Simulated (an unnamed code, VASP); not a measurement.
# One calculation of C21O, two programs

```xyz
22
Lattice="5.0304 0.0000 0.0000 0.0000 3.5570 0.0000 0.0000 0.0000 23.8251" Properties=species:S:1:pos:R:3 pbc="T T T"
C     1.2576    0.0000    4.0000
C     3.7728    0.0000    4.0000
C     0.0000    0.8893    4.0000
C     2.5152    0.8893    4.0000
C     0.0000    1.7785    5.2576
C     2.5152    1.7785    5.2576
C     1.2576    2.6678    5.2576
C     3.7728    2.6678    5.2576
C     1.2576    0.0085    6.5119
C     3.7728    0.0085    6.5119
C     0.0000    0.8808    6.5119
C     2.5152    0.8808    6.5119
C     0.0000    1.8122    7.8044
C     2.5152    1.8122    7.8044
C     1.2576    2.6341    7.8044
C     3.7728    2.6341    7.8044
C     1.2576    0.1020    8.8751
C     3.7728    0.1020    8.8751
C     0.0000    0.7873    8.8751
C     2.5152    0.7873    8.8751
C     1.2576    2.7698   12.9251
O     1.2576    2.7698   11.7751
```

Alike in both runs: task single point; functional PBE; dispersion D3(BJ); k mesh 5 × 8 × 1; occupations gaussian, width 0.05 eV; no spin polarisation.

|  | VASP | unnamed code |
| --- | --- | --- |
| version | VASP 6.6.1 | unnamed code |
| potentials or method | VASP PAW PBE potentials, release 64 (C, O) | scalar-relativistic, plane waves, PAW |
| plane-wave cutoff (eV) | 520 | 420 |
| valence electrons in the cell | 90 | 90 |

The unnamed code gave:

| Property | Result |
| --- | --- |
| gap on the k mesh at the Fermi level (eV) | none |
| rms of the force components (eV/Å) | 1.167 |

Problem. Estimate VASP's values.

Solution. gap on the k mesh at the Fermi level (eV): none; rms of the force components (eV/Å): 1.139.

A gap of «none» marks a metal or a gap that the smearing closes. The unnamed code's warnings: xc potential rough in thin density.

Noted on VASP's run: the standard files for N, O and F lose accuracy on very short bonds.

Cost of the runs:

- unnamed code: 36 s of wall time on 2 threads of an Arm Neoverse V2, started by `dft run input.yaml --threads 2 --pin off --max-ram 6144MiB --backend cpu --events-out ev --progress --plain --runs-dir out`.

Each time is that of a single run on a shared host, so it is rough. A run may also have computed things that aren't shown. The unnamed code was a development build. These times show the scale of the cost.
